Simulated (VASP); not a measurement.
# Li in VASP: single point with PBE

Aim: the single point of Li with PBE.

All numbers are computed with VASP 6.6.1; they aren't measurements. Logs are shortened: lines on timing, memory, paths and dates and some standing lists are left out, and cuts for length are marked.

## (1) The cell of the first run

The cell holds a sublattice, 1 atom: a = 5.465 Å, b = 5.465 Å, c = 5.465 Å, α = 60.00°, β = 60.00°, γ = 60.00°.

## (2) Single point, PBE

The input, INCAR:

```
SYSTEM = Li
PREC = Accurate
ENCUT = 650
EDIFF = 1E-6
ISMEAR = 0
SIGMA = 0.1
LREAL = .FALSE.
LASPH = .TRUE.
NELM = 120
ALGO = Normal
ISIF = 2
LWAVE = .FALSE.
LCHARG = .TRUE.
GGA = PE
LELF = .TRUE.
LVHAR = .TRUE.
NBANDS = 8
GGA_COMPAT = .FALSE.
```

The input, KPOINTS:

```
regular mesh
0
G
  6 6 6
  0 0 0
```

The input, POSCAR:

```
Li
1.0
    0.0000000000      3.8646480000      3.8646480000
    3.8646480000      0.0000000000      3.8646480000
    3.8646480000      3.8646480000      0.0000000000
Li
1
Direct
    0.5000000000      0.5000000000      0.5000000000
```

Potentials or basis: VASP PAW PBE potentials, release 64 (Li_sv).

On the command line:

```console
$ cat potpaw_PBE.64/Li_sv/POTCAR > POTCAR
$ mpirun -np 1 vasp_std > vasp.out
```

OUTCAR:

```text
SYSTEM = Li
   PREC = Accurate
   ENCUT = 650
   EDIFF = 1E-6
   ISMEAR = 0
   LREAL = .FALSE.
   LASPH = .TRUE.
   NELM = 120
   ISIF = 2
   GGA = PE

 ion  position               nearest neighbor table
   1  0.500  0.500  0.500-

  LATTYP: Found a face centered cubic cell.
 ALAT       =     7.7292960000

  Lattice vectors:

 A1 = (   0.0000000000,   3.8646480000,   3.8646480000)
 A2 = (   3.8646480000,   0.0000000000,   3.8646480000)
 A3 = (   3.8646480000,   3.8646480000,   0.0000000000)

Analysis of symmetry for initial positions (statically):
=====================================================================
 Subroutine PRICEL returns:
 Original cell was already a primitive cell.

 Routine SETGRP: Setting up the symmetry group for a
 face centered cubic supercell.

 Subroutine GETGRP returns: Found 48 space group operations
 (whereof 48 operations were pure point group operations)
 out of a pool of 48 trial point group operations.

The static configuration has the point symmetry O_h .

Analysis of symmetry for dynamics (positions and initial velocities):
=====================================================================
 Subroutine PRICEL returns:
 Original cell was already a primitive cell.

 Routine SETGRP: Setting up the symmetry group for a
 face centered cubic supercell.

 Subroutine GETGRP returns: Found 48 space group operations
 (whereof 48 operations were pure point group operations)
 out of a pool of 48 trial point group operations.

The dynamic configuration has the point symmetry O_h .

 Subroutine INISYM returns: Found 48 space group operations
 (whereof 48 operations are pure point group operations),
 and found     1 'primitive' translations

----------------------------------------------------------------------------------------

                                     Primitive cell

  volume of cell :     115.4409

  direct lattice vectors                    reciprocal lattice vectors
     0.000000000  3.864648000  3.864648000    -0.129377889  0.129377889  0.129377889
     3.864648000  0.000000000  3.864648000     0.129377889 -0.129377889  0.129377889
     3.864648000  3.864648000  0.000000000     0.129377889  0.129377889 -0.129377889

  length of vectors
     5.465437615  5.465437615  5.465437615     0.224089077  0.224089077  0.224089077

  position of ions in fractional coordinates (direct lattice)
     0.500000000  0.500000000  0.500000000

  ion indices of the primitive-cell ions
   primitive index   ion index
                 1           1
[... 66 lines left out ...]
   NSW    =      0    number of steps for IOM
   IBRION =     -1    ionic relax: 0-MD 1-quasi-New 2-CG
   NFREE  =      0    steps in history (QN), initial steepest desc. (CG)
   ISIF   =      2    stress and relaxation
   ISYM   =      2    0-nonsym 1-usesym 2-fastsym
   POTIM  = 0.5000    time-step for ionic-motion
   TEBEG  =    0.0;   TEEND  =   0.0 temperature during run
   PSTRESS=    0.0 pullay stress
   NELECT =       3.0000    total number of electrons
   NUPDOWN=      -1.0000    fix difference up-down
   EMIN   =  10.00;   EMAX   =-10.00  energy-range for DOS
   EFERMI =   0.00;   METHOD = LEGACY
   ISMEAR =     0;   SIGMA  =   0.10  broadening in eV -4-tet -1-fermi 0-gaus
   EFERMI_NEDOS =   21; number of points for ismear=-14 and -15
   IALGO  =     38    algorithm
   IMIX   =      4    mixing-type and parameters
     AMIX     =   0.40;   BMIX     =  1.00
     AMIX_MAG =   1.60;   BMIX_MAG =  1.00
  volume/ion in A,a.u.               =     115.44       779.03
  Fermi-wavevector in a.u.,A,eV,Ry     =   0.484911  0.916349  3.199255  0.235139
  Thomas-Fermi vector in A             =   1.484858
   LORBIT       =      0    0 simple, 1 ext, 2 COOP (PROOUT), +10 PAW based schemes
   GGA     = PE    functional components
   LHFCALC =     F    Hartree Fock is set to
   AEXX    =    0.0000 exact exchange contribution
   IVDW    =     0    specifies the selected vdW correction
   LEPSILON=     F    determine dielectric tensor
   LRPA    =     F    only Hartree local field effects (RPA)
 non-spin polarized calculation
 Gauss-broadening in eV      SIGMA  =   0.10
  energy-cutoff  :      650.00
  volume of cell :      115.44
 maximum number of plane-waves:      4375
 NGX is ok and might be reduce to    48
   NGX = 23   NGY = 23   NGZ = 23

 number of electron       3.0000003 magnetization

 Free energy of the ion-electron system (eV)
  ---------------------------------------------------
  ext. energy  EPLUGINS =         0.00000000
  ---------------------------------------------------
  free energy    TOTEN  =        -0.66685335 eV

  energy without entropy =       -0.66111126  energy(sigma->0) =       -0.66398230

 E-fermi :  -1.9385     XC(G=0):  -3.8771

 val. band max:       -2.0027511566   @ k =   0.5000   0.3333   0.1667
 cond. band min:      -1.7701689132   @ k =   0.5000   0.1667   0.0000
 fundamental gap:      0.2325822435
 Fermi energy:        -1.9385310739

 k-point     1 :       0.0000    0.0000    0.0000
  band No.  band energies     occupation
      1     -51.2403      2.00000
      2      -3.2585      2.00000
      3       2.1225      0.00000
      4       2.1225      0.00000
      5       2.1225      0.00000
      6       4.4571      0.00000
      7       4.4571      0.00000
      8       4.4571      0.00000
[... 155 lines left out ...]
 k-point    16 :      -0.3333    0.5000    0.1667
  band No.  band energies     occupation
      1     -51.2403      2.00000
      2      -0.9055      0.00000
      3      -0.7502      0.00000
      4       0.0018      0.00000
      5       0.1907      0.00000
      6       3.0166      0.00000
      7       3.4898      0.00000
      8       5.5825      0.00000

------------------------ aborting loop because EDIFF is reached ----------------------------------------

  FORCE on cell =-STRESS in cart. coord.  units (eV):
  Direction    XX          YY          ZZ          XY          YZ          ZX
  --------------------------------------------------------------------------------------
  -------------------------------------------------------------------------------------
  Total       -0.8607147     -0.8607147     -0.8607147     -0.0000000      0.0000000      0.0000000
  in kB      -11.9456552    -11.9456552    -11.9456552     -0.0000000      0.0000000      0.0000000
  external PRESSURE =     -11.9456552 kB  Pullay stress =       0.0000000 kB

 VOLUME and BASIS-vectors are now :
 -----------------------------------------------------------------------------
  energy-cutoff  :      650.00
  volume of cell :      115.44
      direct lattice vectors                 reciprocal lattice vectors
     0.000000000  3.864648000  3.864648000    -0.129377889  0.129377889  0.129377889
     3.864648000  0.000000000  3.864648000     0.129377889 -0.129377889  0.129377889
     3.864648000  3.864648000  0.000000000     0.129377889  0.129377889 -0.129377889

 POSITION                                       TOTAL-FORCE (eV/Angst)
 -----------------------------------------------------------------------------------
      3.86465      3.86465      3.86465         0.000000      0.000000      0.000000
 -----------------------------------------------------------------------------------
    total drift:                               -0.000000     -0.000000     -0.000000

  FREE ENERGIE OF THE ION-ELECTRON SYSTEM (eV)
  ---------------------------------------------------
  free  energy   TOTEN  =        -0.6668533512 eV

  energy  without entropy=       -0.6611112562  energy(sigma->0) =       -0.66398230
```

Run time: 45 s. Hardware: 1 thread of Intel Xeon 8259CL, shared host; peak memory 0.3 GiB.

Results:

| Quantity | Value |
| --- | --- |
| Free energy | -0.6669 eV |
| Pressure | -1.2 GPa |
| Band gap on the k mesh | zero (an odd number of electrons rules out a gap without spin polarisation) |
